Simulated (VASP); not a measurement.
Set up this calculation in VASP 6.6.1, as the native input.

```
Task                   : single point
Functional             : PBE
Potentials or basis    : VASP PAW PBE potentials, release 64 (Al, Ru_pv)
Cutoff                 : 520 eV
k mesh                 : 6 × 6 × 6
Occupations            : gaussian, width 0.1 eV
Spin                   : no spin polarisation
Dipole correction      : no
Further INCAR settings : ALGO = Fast; EDIFF = 1e-07; NBANDS = 20
```

The structure of Al3Ru lies in POSCAR:

```
Al3Ru
1.0
   -2.6040120652      2.6040120652      2.6040120652
    2.6040120652     -2.6040120652      2.6040120652
    2.6040120652      2.6040120652     -2.6040120652
Al Ru
3 1
Direct
    0.0000000000      0.5000000000      0.5000000000
    0.5000000000      0.0000000000      0.5000000000
    0.5000000000      0.5000000000      0.0000000000
    0.0000000000      0.0000000000      0.0000000000
```

The cell was generated, and may not be a known phase.

The input as run:

INCAR

```
PREC     = Accurate       # precision mode
ENCUT    = 520            # plane-wave cutoff, eV
EDIFF    = 1E-7           # SCF threshold, eV
ISMEAR   = 0              # smearing method
SIGMA    = 0.1            # smearing width, eV
LREAL    = F              # projectors in reciprocal space
LASPH    = T              # aspherical terms in the spheres
NELM     = 100            # most SCF steps
ALGO     = Fast           # electronic algorithm
ISIF     = 2              # what is computed and relaxed
LWAVE    = F              # write WAVECAR
LCHARG   = F              # write CHGCAR
GGA      = PE             # functional
NBANDS   = 20             # bands
```

KPOINTS

```
Automatic mesh
0
Gamma
  6 6 6
```

Potentials or basis: VASP PAW PBE potentials, release 64 (Al, Ru_pv).

Run with:

```bash
$ cat potpaw_PBE.64/Al/POTCAR potpaw_PBE.64/Ru_pv/POTCAR > POTCAR
$ mpirun -np 1 vasp_std > vasp.out
```

It gave:

| Property | Result |
| --- | --- |
| Pressure | 0.1 GPa |
| Band gap on the k mesh | zero (an odd number of electrons rules out a gap without spin polarisation) |

Run time: 19 s on 1 thread of AMD EPYC 9R45 96-Core Processor (Zen 5), with other jobs on the host, peak memory 0.17 GiB.
